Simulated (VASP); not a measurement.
Runs of VASP 6.6.1 on B. The structure is that of space group Im-3m (No. 229), or close to it. The cells are those of the table. 

| task | level | potentials or basis | cell | k mesh for the DOS | occupations for the DOS | gap on the mesh (eV) | pressure (GPa) |
| --- | --- | --- | --- | --- | --- | --- | --- |
| electric field gradients | PBE | VASP PAW PBE potentials, release 64 (B) | a = 2.012 Å, angles 109.5°, 1 atom | - | - | none | -4.5 |
| electric field gradients | PBE | VASP PAW PBE potentials, release 64 (B) | a = 2.025 Å, angles 109.5°, 1 atom | - | - | none | -8.3 |
| single point | PBE | VASP PAW PBE potentials, release 64 (B) | a = 1.998 Å, angles 109.5°, 1 atom | - | - | none | -0.1 |
| single point | LDA | VASP PAW LDA potentials, release 64 (B) | a = 1.998 Å, angles 109.5°, 1 atom | - | - | none | -8.0 |
| single point | PBE | VASP PAW PBE potentials, release 64 (B) | a = 1.985 Å, angles 109.5°, 1 atom | - | - | none | (a) |
| electric field gradients | PBE | VASP PAW PBE potentials, release 64 (B) | a = 1.998 Å, angles 109.5°, 1 atom | - | - | none | -0.1 |
| single point | PBE | VASP PAW PBE potentials, release 64 (B) | a = 2.012 Å, angles 109.5°, 1 atom | - | - | none | -4.5 |

Alike in all rows: no spin polarisation; k mesh 18 × 18 × 18; cutoff (eV) 520; smearing fermi-dirac 0.08 eV.

Q: Estimate the missing entries.

A: (a) 4.8.

A gap of «none» marks levels without a gap at the run's occupations.

Timing: 7 timed runs behind this needed 4.3 to 8.6 s of wall time each (median 6.5 s), on one MPI rank of Intel Xeon 6975P-C or Intel Xeon Platinum 8259CL (Skylake/Cascade Lake). Of these: LDA single point, 4.3 s; PBE single point (3 runs), 4.4 to 6.5 s each. Launch command: `mpirun -np 1 vasp_std > vasp.out`. The times give a sense of scale, and aren't a controlled comparison. The hosts were shared, so the times are rough.
